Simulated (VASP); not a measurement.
MoS2, 3 atoms in the cell. The cell holds a slab with vacuum, 3 atoms: a = 3.135 Å, b = 3.135 Å, c = 20.219 Å, α = 90.00°, β = 90.00°, γ = 120.00°. 

* Program: VASP 6.6.1
* Task: single point
* Functional: PBE
* Dispersion: D3(BJ)
* Potentials or basis: VASP PAW PBE potentials, release 64 (Mo_sv, S)
* Cutoff: 400 eV
* k mesh: 9 × 9 × 1
* Occupations: gaussian, width 0.1 eV
* Spin: no spin polarisation
* Dipole correction: yes
* Further INCAR settings: ALGO = Normal; EDIFF = 1e-06; NBANDS = 20; NELMDL = -8

Potentials or basis: VASP PAW PBE potentials, release 64 (Mo_sv, S).

Command:

```bash
$ cat potpaw_PBE.64/Mo_sv/POTCAR potpaw_PBE.64/S/POTCAR > POTCAR
$ mpirun -np 1 vasp_std > vasp.out
```

Hardware: 1 thread of Intel Xeon 8481C, with other jobs on the host.

How long does it take, and how much memory?

Run time: 90 s on 1 thread of Intel Xeon 8481C, on a shared host, peak memory 0.24 GiB. Counts: scf iterations 26, k points 12.
